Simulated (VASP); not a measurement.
# Fe in VASP: a series of runs

The runs below take Fe through single point, with PBE.

Everything below comes from runs of VASP 6.6.1. Logs are shortened: lines on timing, memory, paths and dates and some standing lists are left out, and cuts for length are marked.

## Step 1: The cell of the first run

The cell holds a slab with vacuum, 6 atoms: a = 4.004 Å, b = 4.004 Å, c = 20.087 Å, α = 90.00°, β = 90.00°, γ = 120.00°.

## Step 2: Single point, PBE, collinear spin, ferromagnetic start

INCAR reads:

```
SYSTEM = Fe
PREC = Accurate ; ENCUT = 520
EDIFF = 1E-6 ; ISMEAR = -1
SIGMA = 0.1 ; LREAL = .FALSE.
LASPH = .TRUE. ; NELM = 150
ALGO = Normal ; ISIF = 2
LWAVE = .FALSE. ; LCHARG = .FALSE.
ISPIN = 2 ; MAGMOM = 2.5 2.5 2.5 2.5 2.5 2.5
LORBIT = 11 ; LMAXMIX = 4
LDIPOL = .TRUE. ; IDIPOL = 3
DIPOL = 0.5 0.5 0.500 ; GGA = PE
NBANDS = 37 ; KPAR = 2
```

KPOINTS reads:

```
regular mesh
0
G
  11 11 1
  0 0 0
```

POSCAR reads:

```
Fe
1.0
    4.0041382692      0.0000000000      0.0000000000
   -2.0020691346      3.4676854614      0.0000000000
    0.0000000000      0.0000000000     20.0867000000
Fe
6
Direct
    0.1666666665      0.3333333335      0.3982733224
    0.5000000005      0.9999999995      0.4389639933
    0.8333333335      0.6666666665      0.4796546643
    0.1666666665      0.3333333335      0.5203453353
    0.5000000005      0.9999999995      0.5610360067
    0.8333333335      0.6666666665      0.6017266776
```

Potentials or basis: VASP PAW PBE potentials, release 64 (Fe).

Run with:

```sh
cat potpaw_PBE.64/Fe/POTCAR > POTCAR
mpirun -np 2 vasp_std > vasp.out
```

OUTCAR:

```text
SYSTEM = Fe
   PREC = Accurate
   ENCUT = 520
   EDIFF = 1E-6
   ISMEAR = -1
   LREAL = .FALSE.
   LASPH = .TRUE.
   NELM = 150
   ISIF = 2
   ISPIN = 2
   LORBIT = 11
   GGA = PE

 ion  position               nearest neighbor table
   1  0.167  0.333  0.398-   4 2.45   2 2.45   2 2.45   2 2.45   3 2.83   3 2.83   3 2.83
   2  0.500  1.000  0.439-   1 2.45   1 2.45   3 2.45   3 2.45   3 2.45   1 2.45   5 2.45   4 2.83
                             4 2.83   4 2.83
   3  0.833  0.667  0.480-   2 2.45   4 2.45   2 2.45   4 2.45   2 2.45   4 2.45   6 2.45   1 2.83
                             1 2.83   1 2.83   5 2.83   5 2.83   5 2.83
   4  0.167  0.333  0.520-   1 2.45   3 2.45   5 2.45   5 2.45   3 2.45   3 2.45   5 2.45   2 2.83
                             2 2.83   6 2.83   2 2.83   6 2.83   6 2.83
   5  0.500  1.000  0.561-   6 2.45   6 2.45   6 2.45   4 2.45   4 2.45   2 2.45   4 2.45   3 2.83
                             3 2.83   3 2.83
   6  0.833  0.667  0.602-   5 2.45   5 2.45   5 2.45   3 2.45   4 2.83   4 2.83   4 2.83

  LATTYP: Found a hexagonal cell.
 ALAT       =     4.0041382692
 C/A-ratio  =     5.0164851085

  Lattice vectors:

 A1 = (   4.0041382692,   0.0000000000,   0.0000000000)
 A2 = (  -2.0020691346,   3.4676854614,   0.0000000000)
 A3 = (   0.0000000000,   0.0000000000,  20.0867000000)

Analysis of symmetry for initial positions (statically):
=====================================================================
 Subroutine PRICEL returns:
 Original cell was already a primitive cell.

 Routine SETGRP: Setting up the symmetry group for a
 hexagonal supercell.

 Subroutine GETGRP returns: Found 12 space group operations
 (whereof  4 operations were pure point group operations)
 out of a pool of 24 trial point group operations.

The static configuration has the point symmetry C_2h.
 The point group associated with its full space group is D_3d.

Analysis of symmetry for dynamics (positions and initial velocities):
=====================================================================
 Subroutine PRICEL returns:
 Original cell was already a primitive cell.

 Routine SETGRP: Setting up the symmetry group for a
 hexagonal supercell.

 Subroutine GETGRP returns: Found 12 space group operations
 (whereof  4 operations were pure point group operations)
 out of a pool of 24 trial point group operations.

The dynamic configuration has the point symmetry C_2h.
 The point group associated with its full space group is D_3d.

Analysis of structural, dynamic, and magnetic symmetry:
=====================================================================
 Subroutine PRICEL returns:
 Original cell was already a primitive cell.

 Routine SETGRP: Setting up the symmetry group for a
 hexagonal supercell.

 Subroutine GETGRP returns: Found 12 space group operations
 (whereof  4 operations were pure point group operations)
 out of a pool of 24 trial point group operations.

The overall configuration has the point symmetry C_2h.
 The point group associated with its full space group is D_3d.

 Subroutine INISYM returns: Found 12 space group operations
 (whereof  4 operations are pure point group operations),
 and found     1 'primitive' translations

----------------------------------------------------------------------------------------

                                     Primitive cell

  volume of cell :     278.9057

  direct lattice vectors                    reciprocal lattice vectors
     4.004138269  0.000000000  0.000000000     0.249741625  0.144188395  0.000000000
    -2.002069135  3.467685461  0.000000000     0.000000000  0.288376789  0.000000000
     0.000000000  0.000000000 20.086700000     0.000000000  0.000000000  0.049784186

  length of vectors
     4.004138269  4.004138269 20.086700000     0.288376789  0.288376789  0.049784186

  position of ions in fractional coordinates (direct lattice)
     0.166666666  0.333333334  0.398273322
     0.500000001  0.999999999  0.438963993
     0.833333334  0.666666666  0.479654664
     0.166666666  0.333333334  0.520345335
     0.500000001  0.999999999  0.561036007
     0.833333334  0.666666666  0.601726678

  ion indices of the primitive-cell ions
   primitive index   ion index
                 1           1
                 2           2
                 3           3
                 4           4
                 5           5
[... 51 lines left out ...]
   ions per type =               6
   NGX,Y,Z   is equivalent  to a cutoff of  12.46, 12.46, 12.41 a.u.
   NGXF,Y,Z  is equivalent  to a cutoff of  24.91, 24.91, 24.83 a.u.
 SYSTEM =  Fe
   PREC   = accura    normal or accurate (medium, high low for compatibility)
   ISTART =      0    job   : 0-new  1-cont  2-samecut
   ICHARG =      2    charge: 1-file 2-atom 10-const
   ISPIN  =      2    spin polarized calculation?
   LNONCOLLINEAR =      F non collinear calculations
   LSORBIT =      F    spin-orbit coupling
   LASPH  =      T    aspherical Exc in radial PAW
   ENCUT  =  520.0 eV  38.22 Ry    6.18 a.u.   7.45  7.45 37.35*2*pi/ulx,y,z
   NELM   =    150;   NELMIN=  2; NELMDL= -5     # of ELM steps
   EDIFF  = 0.1E-05   stopping-criterion for ELM
   LREAL  =      F    real-space projection
   EDIFFG = 0.1E-04   stopping-criterion for IOM
   NSW    =      0    number of steps for IOM
   IBRION =     -1    ionic relax: 0-MD 1-quasi-New 2-CG
   NFREE  =      0    steps in history (QN), initial steepest desc. (CG)
   ISIF   =      2    stress and relaxation
   ISYM   =      2    0-nonsym 1-usesym 2-fastsym
   POTIM  = 0.5000    time-step for ionic-motion
   TEBEG  =    0.0;   TEEND  =   0.0 temperature during run
   PSTRESS=    0.0 pullay stress
   NELECT =      48.0000    total number of electrons
   NUPDOWN=      -1.0000    fix difference up-down
   EMIN   =  10.00;   EMAX   =-10.00  energy-range for DOS
   EFERMI =   0.00;   METHOD = LEGACY
   ISMEAR =    -1;   SIGMA  =   0.10  broadening in eV -4-tet -1-fermi 0-gaus
   EFERMI_NEDOS =   21; number of points for ismear=-14 and -15
   IALGO  =     38    algorithm
   IMIX   =      4    mixing-type and parameters
     AMIX     =   0.40;   BMIX     =  1.00
     AMIX_MAG =   1.60;   BMIX_MAG =  1.00
  volume/ion in A,a.u.               =      46.48       313.69
  Fermi-wavevector in a.u.,A,eV,Ry     =   0.910618  1.720818 11.282287  0.829225
  Thomas-Fermi vector in A             =   2.034801
   LORBIT       =     11    0 simple, 1 ext, 2 COOP (PROOUT), +10 PAW based schemes
   GGA     = PE    functional components
   LHFCALC =     F    Hartree Fock is set to
   AEXX    =    0.0000 exact exchange contribution
   IVDW    =     0    specifies the selected vdW correction
   LEPSILON=     F    determine dielectric tensor
   LRPA    =     F    only Hartree local field effects (RPA)
 spin polarized calculation
  energy-cutoff  :      520.00
  volume of cell :      278.91
 maximum number of plane-waves:      7557
 NGX is ok and might be reduce to    30
   NGX = 15   NGY = 15   NGZ = 75

 number of electron      48.0000004 magnetization      16.2019157

 dipolmoment           0.000000      0.000000      0.000000 electrons x Angstroem

 Free energy of the ion-electron system (eV)
  ---------------------------------------------------
  ext. energy  EPLUGINS =         0.00000000
  ---------------------------------------------------
  free energy    TOTEN  =       -44.74967841 eV

  energy without entropy =      -44.53005860  energy(sigma->0) =      -44.63986850

 E-fermi :  -1.3551     XC(G=0):  -4.3415

 val. band max:       -1.3582353173   @ k =   0.2727   0.0000   0.0000
 cond. band min:      -1.3395367076   @ k =   0.4545  -0.0000   0.0000
 fundamental gap:      0.0186986097
 Fermi energy:        -1.3550880930

 spin component 1

 k-point     1 :       0.0000    0.0000    0.0000
  band No.  band energies     occupation
      1      -8.7956      1.00000
      2      -6.3313      1.00000
      3      -5.7978      1.00000
      4      -5.7978      1.00000
      5      -4.9119      1.00000
      6      -4.9119      1.00000
[... 613 lines left out ...]
     35      -0.0695      0.00000
     36       0.9163      0.00000
 Fermi energy:        -1.3550880930

 spin component 2

 k-point     1 :       0.0000    0.0000    0.0000
  band No.  band energies     occupation
      1      -8.5169      1.00000
      2      -5.8192      1.00000
      3      -3.8012      1.00000
      4      -3.8012      1.00000
      5      -3.4057      1.00000
      6      -3.0589      1.00000
[... 613 lines left out ...]
     35       1.7155      0.00000
     36       2.4678      0.00000
 [bands above 36 left out]

------------------------ aborting loop because EDIFF is reached ----------------------------------------

 vacuum level on the upper side and lower side of the slab       (xc-potential included)         0.003         0.003

  FORCE on cell =-STRESS in cart. coord.  units (eV):
  Direction    XX          YY          ZZ          XY          YZ          ZX
  --------------------------------------------------------------------------------------
  -------------------------------------------------------------------------------------
  Total       -1.9769895     -1.9769895     -2.4694822     -0.0000000     -0.0000000     -0.0000000
  in kB      -11.3568420    -11.3568420    -14.1859728     -0.0000000     -0.0000000     -0.0000000
  external PRESSURE =     -12.2998856 kB  Pullay stress =       0.0000000 kB

 VOLUME and BASIS-vectors are now :
 -----------------------------------------------------------------------------
  energy-cutoff  :      520.00
  volume of cell :      278.91
      direct lattice vectors                 reciprocal lattice vectors
     4.004138269  0.000000000  0.000000000     0.249741625  0.144188395  0.000000000
    -2.002069135  3.467685461  0.000000000     0.000000000  0.288376789  0.000000000
     0.000000000  0.000000000 20.086700000     0.000000000  0.000000000  0.049784186

 POSITION                                       TOTAL-FORCE (eV/Angst)
 -----------------------------------------------------------------------------------
     -0.00000      1.15590      8.00000        -0.000000      0.000000      0.475468
      0.00000      3.46769      8.81734         0.000000     -0.000000      0.366582
      2.00207      2.31179      9.63468        -0.000000      0.000000     -0.463299
     -0.00000      1.15590     10.45202         0.000000     -0.000000      0.463299
      0.00000      3.46769     11.26936        -0.000000      0.000000     -0.366582
      2.00207      2.31179     12.08670        -0.000000     -0.000000     -0.475468
 -----------------------------------------------------------------------------------
    total drift:                               -0.000000      0.000000      0.000004

  FREE ENERGIE OF THE ION-ELECTRON SYSTEM (eV)
  ---------------------------------------------------
  free  energy   TOTEN  =       -44.7496784146 eV

  energy  without entropy=      -44.5300585952  energy(sigma->0) =      -44.63986850

 vacuum level on the upper side and lower side of the slab         2.506         2.506

 total charge

# of ion       s       p       d       tot
------------------------------------------
    1        0.448   0.269   6.193   6.911
    2        0.487   0.432   6.264   7.183
    3        0.476   0.489   6.222   7.187
    4        0.476   0.489   6.222   7.187
    5        0.487   0.432   6.264   7.183
    6        0.448   0.269   6.193   6.911
--------------------------------------------------
tot          2.823   2.382  37.358  42.563

 magnetization (x)

# of ion       s       p       d       tot
------------------------------------------
    1        0.011   0.009   2.868   2.888
    2       -0.009  -0.020   2.496   2.468
    3       -0.010  -0.042   2.577   2.526
    4       -0.010  -0.042   2.577   2.526
    5       -0.009  -0.020   2.496   2.468
    6        0.011   0.009   2.868   2.888
--------------------------------------------------
tot         -0.016  -0.104  15.882  15.762
```

Run time: 9.1 min. Hardware: 2 MPI ranks of Intel Xeon Platinum 8259CL at 2.50GHz (Skylake/Cascade Lake), shared host; peak memory 0.57 GiB.

What came out:

```yaml
Free_energy: -44.7497 eV
Largest_force: 0.475 eV/Å
Net_moment: 16.20 μB per cell
Site_moments: Fe +2.89, +2.47, +2.53 (each value once) μB
Valence_electrons_inside_the_program's_atomic_spheres: Fe 6.91, 7.18, 7.19 (each value once)
```

Forces on the atoms (eV/Å):
```
Fe   0.000  0.000  0.475
Fe   0.000  0.000  0.367
Fe   0.000  0.000 -0.463
Fe   0.000  0.000  0.463
Fe   0.000  0.000 -0.367
Fe   0.000  0.000 -0.475
```

## Step 3: Single point, PBE, collinear spin, ferromagnetic start

INCAR reads:

```
ALGO     = Normal         # electronic algorithm
DIPOL    = 0.5 0.5 0.500
EDIFF    = 1E-6           # SCF threshold, eV
ENCUT    = 520            # plane-wave cutoff, eV
GGA      = PE             # functional
IDIPOL   = 3            
ISIF     = 2              # what is computed and relaxed
ISMEAR   = -1             # smearing method
ISPIN    = 2              # spin polarisation
KPAR     = 2            
LASPH    = True           # aspherical terms in the spheres
LCHARG   = True           # write CHGCAR
LDIPOL   = True         
LMAXMIX  = 4              # l up to which the mixer works
LORBIT   = 11             # projections on sites
LREAL    = False          # projectors in reciprocal space
LVACPOTAV= True         
LVHAR    = True         
LWAVE    = False          # write WAVECAR
MAGMOM   = 2.5 2.5 2.5 2.5 2.5 2.5 # initial moments
NBANDS   = 37             # bands
NELM     = 150            # most SCF steps
PREC     = Accurate       # precision mode
SIGMA    = 0.1            # smearing width, eV
```

KPOINTS reads:

```
k-points
0
Gamma
  11 11 1
```

POSCAR reads:

```
Fe
1.0
    4.0041382692      0.0000000000      0.0000000000
   -2.0020691346      3.4676854614      0.0000000000
    0.0000000000      0.0000000000     20.0867000000
Fe
6
Direct
    0.1666666667      0.3333333333      0.4047156019
    0.5000000000      1.0000000000      0.4413678142
    0.8333333333      0.6666666667      0.4752023664
    0.1666666667      0.3333333333      0.5247976313
    0.5000000000      1.0000000000      0.5586321876
    0.8333333333      0.6666666667      0.5952843981
```

Potentials or basis: VASP PAW PBE potentials, release 64 (Fe).

Run with:

```sh
cat potpaw_PBE.64/Fe/POTCAR > POTCAR
mpirun -np 2 vasp_std > vasp.out
```

Wall time 7.8 min (2 MPI ranks of Intel Xeon Platinum 8259CL at 2.50GHz (Skylake/Cascade Lake), shared host); peak memory 0.58 GiB.

The run converged. Its results:

```
Free energy                                           : -44.8721 eV
Largest force                                         : 0.033 eV/Å
Net moment                                            : 15.81 μB per cell
Site moments                                          : Fe +2.83, +2.37, +2.49 (each value once) μB
Valence electrons inside the program's atomic spheres : Fe 6.98, 7.27, 7.21 (each value once)
```

Forces on the atoms (eV/Å):
```
Fe   0.000  0.000  0.016
Fe   0.000  0.000  0.004
Fe   0.000  0.000  0.033
Fe   0.000  0.000 -0.033
Fe   0.000  0.000 -0.004
Fe   0.000  0.000 -0.016
```

Levels at points of the mesh, in eV from the Fermi level:
Spin up:
```tsv
k point	band 28	band 29	band 30	band 31	band 32	band 33	band 34	band 35	band 36	band 37
(0.00, 0.00, 0.00)	-0.80	-0.76	-0.76	-0.25	-0.25	-0.15	2.64	3.61	4.53	4.73
```
Spin down:
```tsv
k point	band 14	band 15	band 16	band 17	band 18	band 19
(0.00, 0.00, 0.00)	-0.57	-0.57	-0.29	-0.29	-0.02	0.37
```
